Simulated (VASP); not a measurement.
Input of a VASP 6.6.1 run:

Contents of POSCAR:

```
Ti7BeO15
1.0
    4.6435389800      4.6435389800      0.0000000000
   -4.6435389800      4.6435389800      0.0000000000
    0.0000000000      0.0000000000      5.9273749100
Ti Be O
7 1 15
Direct
    0.0050356800      0.4985339600     -0.0334021300
    0.4871969300     -0.0549217700     -0.0174173100
   -0.0045731300      0.0096769400      0.2096427000
    0.0056632800      0.4925432100      0.4540040400
    0.4982664100      0.0227431200      0.4738831500
   -0.0099660400     -0.0112176900      0.7132340200
    0.5035587100      0.5291846000      0.7061846100
    0.5872112600      0.6006706700      0.2483808200
    0.1891231800      0.4827281500      0.2470098700
    0.6943981600      0.0177165600      0.2576139400
   -0.0010920600      0.2009092400     -0.0020439000
   -0.0026358500      0.7943607400      0.0296997100
    0.4975167600      0.6709369800      0.0161643900
    0.2973563400      0.0172356700      0.2620016400
    0.7906916400      0.4900977700      0.2554939600
    0.2049191400      0.5089655200      0.7548253200
    0.6945432300     -0.0179444500      0.7846435800
   -0.0071489600      0.1979778500      0.5211444000
    0.5116073400      0.7073745100      0.4731635100
   -0.0087879600      0.7915207300      0.5074706000
    0.4999783200      0.2873741200      0.5661302800
    0.2915291100     -0.0240221900      0.7739168300
    0.7835483100      0.5033124700      0.7793775200
```

The input INCAR.step1:

```
SYSTEM = Ti7BeO15
  PREC = Accurate
  ENCUT = 520
  EDIFF = 1E-5
  ISMEAR = -1
  SIGMA = 0.01
  LREAL = .FALSE.
  LASPH = .TRUE.
  NELM = 120
  ALGO = Normal
  ISIF = 2
  LWAVE = .TRUE.
  LCHARG = .FALSE.
  GGA = PE
  NBANDS = 105
  GGA_COMPAT = .FALSE.
```

Contents of INCAR.step2:

```
SYSTEM = Ti7BeO15
  PREC = Accurate
  ENCUT = 520
  EDIFF = 1E-6
  ISMEAR = -1
  SIGMA = 0.01
  LREAL = .FALSE.
  LASPH = .TRUE.
  NELM = 120
  ALGO = Normal
  ISIF = 2
  LWAVE = .FALSE.
  LCHARG = .FALSE.
  GGA = PE
  LHFCALC = .TRUE.
  AEXX = 0.25
  PRECFOCK = Fast
  ISTART = 1
  NBANDS = 105
  GGA_COMPAT = .FALSE.
```

File KPOINTS:

```
regular mesh
0
G
  1 1 1
  0 0 0
```

Potentials or basis: VASP PAW PBE potentials, release 64 (Ti_sv, Be, O).

Run with:

```sh
$ cat potpaw_PBE.64/Ti_sv/POTCAR potpaw_PBE.64/Be/POTCAR potpaw_PBE.64/O/POTCAR > POTCAR
$ cp INCAR.step1 INCAR
$ mpirun -np 1 vasp_gam > vasp.out
$ cp INCAR.step2 INCAR
$ mpirun -np 1 vasp_gam > vasp.out
```

(1) Predict the pressure.

(2) Predict the largest force.

Results:

(1) -2.8 GPa.

(2) 0.639 eV/Å.

Caveat: the k points lie up to 1.06 Å⁻¹ apart, too coarse for converged energies, forces and pressures; the PAW data sets were made with another functional, which shifts forces and pressure a little.

Time and hardware: the PBE0 single point behind this (23 atoms in its input) took 4.3 min (wall time) on one MPI rank of Intel Xeon 8481C. The host was shared with other jobs.
